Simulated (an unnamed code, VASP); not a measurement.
**One calculation of CsPbI2Br, two programs**

POSCAR

```
CsPbI2Br
1.0
    6.3651183497     -0.1199824809      0.0000000000
   -0.1199824809      6.3651183497      0.0000000000
    0.0000000000      0.0000000000      5.9242421599
Cs Pb I Br
1 1 2 1
Direct
    0.5000000000      0.5000000000      0.5000000000
    0.0000000000      0.0000000000      0.0000000000
    0.0000000000      0.5000000000      0.0000000000
    0.5000000000      0.0000000000      0.0000000000
    0.0000000000      0.0000000000      0.5000000000
```

File INCAR.step1:

```
SYSTEM = CsPbI2Br
PREC = Accurate
ENCUT = 520
EDIFF = 1E-5
ISMEAR = 0
SIGMA = 0.01
LREAL = .FALSE.
LASPH = .TRUE.
NELM = 80
ALGO = Normal
ISIF = 2
LWAVE = .TRUE.
LCHARG = .FALSE.
NBANDS = 30
GGA = PE
```

Contents of INCAR.step2:

```
SYSTEM = CsPbI2Br
PREC = Accurate
ENCUT = 520
EDIFF = 1E-6
ISMEAR = 0
SIGMA = 0.01
LREAL = .FALSE.
LASPH = .TRUE.
NELM = 80
ALGO = Normal
ISIF = 2
LWAVE = .FALSE.
LCHARG = .FALSE.
GGA = PE
LHFCALC = .TRUE.
HFSCREEN = 0.2079
PRECFOCK = Fast
NBANDS = 30
ISTART = 1
```

KPOINTS

```
Automatic mesh
0
G
  2 2 4
  0 0 0
```

Input for the unnamed code:

```yaml
crystal:
  lattice:
    - [6.3651183497, -0.1199824809, 0.0]
    - [-0.1199824809, 6.3651183497, 0.0]
    - [0.0, 0.0, 5.9242421599]
  atoms:
    - { symbol: Cs, position: [0.5, 0.5, 0.5] }
    - { symbol: Pb, position: [0.0, 0.0, 0.0] }
    - { symbol: I, position: [0.0, 0.5, 0.0] }
    - { symbol: I, position: [0.5, 0.0, 0.0] }
    - { symbol: Br, position: [0.0, 0.0, 0.5] }
kpoints:
  mp_grid: { grid: [2, 2, 4] }
  band_path:
    path:
      - [0.0, 0.0, 0.0]
      - [0.0, 0.5, 0.0]
      - [0.5, 0.5, 0.0]
      - [0.0, 0.0, 0.5]
      - [0.0, 0.5, 0.5]
      - [0.5, 0.5, 0.5]
    npoints: 1
hamiltonian:
  xc: hse06
scf:
  occupations: { method: fixed }
  n_extra_bands: 5
output:
  forces: true
  stress: true
  eigenvalues: true
  write_density: true
  write_potential: true
  elf: true
  volumetric_format: npy
```

Change from the starting cell: shear xy strain -3.8%.

Alike in both runs: task single point; functional HSE06; k mesh 2 × 2 × 4; no spin polarisation.

|  | VASP | unnamed code |
| --- | --- | --- |
| version | VASP 6.6.1 | unnamed code |
| potentials or method | VASP PAW PBE potentials, release 64 (Cs_sv, Pb_d, I, Br) | plane waves, PAW |
| plane-wave cutoff (eV) | 520 | 420 |
| occupations | gaussian, width 0.01 eV | fixed |
| valence electrons in the cell | 44 | 64 |

The unnamed code gave:

```
gap on the k mesh at the Fermi level (eV)                     : 1.97
pressure (GPa)                                                : 0.8
traceless stress, the component that is largest in VASP (GPa) : -0.83
```

Problem. What did VASP give for the same quantities?

Solution. gap on the k mesh at the Fermi level (eV): 1.98; pressure (GPa): 0.8; traceless stress, the component that is largest in VASP (GPa): -0.80.

VASP's potentials hold 44 valence electrons a cell and the unnamed code's 64, so a difference there can come from the potentials and not from the codes. The unnamed code's warnings: stress exchange threshold loose, stress scf threshold loose.

The k mesh is coarse, so the values compare programs but aren't converged. Neither program's run includes spin-orbit coupling.

Cost of the runs:

- unnamed code: 79 s of wall time on 4 threads of an Arm Neoverse V1, started by `dft run input.yaml --threads 4 --pin off --max-ram 4608MiB --backend cpu --events-out ev --progress --plain --runs-dir out`.

Each time is that of a single run on a host shared with other jobs, which can slow it. A time includes anything else that the run computed. The unnamed code was a development build. These times show the scale of the cost.
